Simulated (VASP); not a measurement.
A run of VASP 6.6.1:

The input POSCAR:

```
SiO2
1.0
   -2.4719631570      2.4719631570      3.6578428214
    2.4719631570     -2.4719631570      3.6578428214
    2.4719631570      2.4719631570     -3.6578428214
Si O
2 4
Direct
    0.0000000000      0.0000000000      0.0000000000
    0.7500000000      0.2500000000      0.5000000000
    0.9733623208      0.6250000000      0.8483623208
    0.3750000000      0.2233623208      0.3483623208
    0.7766376792      0.1250000000      0.1516376792
    0.8750000000      0.0266376792      0.6516376792
```

Contents of INCAR.step1:

```
SYSTEM = SiO2
PREC = Accurate ; ENCUT = 520
EDIFF = 1E-5 ; ISMEAR = 0
SIGMA = 0.01 ; LREAL = .False.
LASPH = .True. ; NELM = 100
ALGO = Normal ; ISIF = 2
LWAVE = .True. ; LCHARG = .False.
GGA = PE ; NBANDS = 25
```

Contents of INCAR.step2:

```
SYSTEM = SiO2
PREC = Accurate ; ENCUT = 520
EDIFF = 1E-6 ; ISMEAR = 0
SIGMA = 0.01 ; LREAL = .False.
LASPH = .True. ; NELM = 100
ALGO = Normal ; ISIF = 2
LWAVE = .False. ; LCHARG = .False.
GGA = PE ; LHFCALC = .True.
AEXX = 0.25 ; PRECFOCK = Fast
ISTART = 1 ; NBANDS = 25
```

File KPOINTS:

```
Automatic mesh
0
Gamma
  4 4 4
  0 0 0
```

Potentials or basis: VASP PAW PBE potentials, release 64 (Si, O).

Command:

```sh
$ cat potpaw_PBE.64/Si/POTCAR potpaw_PBE.64/O/POTCAR > POTCAR
$ cp INCAR.step1 INCAR
$ mpirun -np 1 vasp_std > vasp.out
$ cp INCAR.step2 INCAR
$ mpirun -np 1 vasp_std > vasp.out
```

Hardware: 1 thread of Intel(R) Xeon(R) 6975P-C (Granite Rapids), with other jobs on the host.

Problem. Estimate the wall time of this run.

Solution. It took 11 min on 1 thread of Intel(R) Xeon(R) 6975P-C (Granite Rapids), with other jobs on the host, peak memory 0.26 GiB. Counts: k points 13.
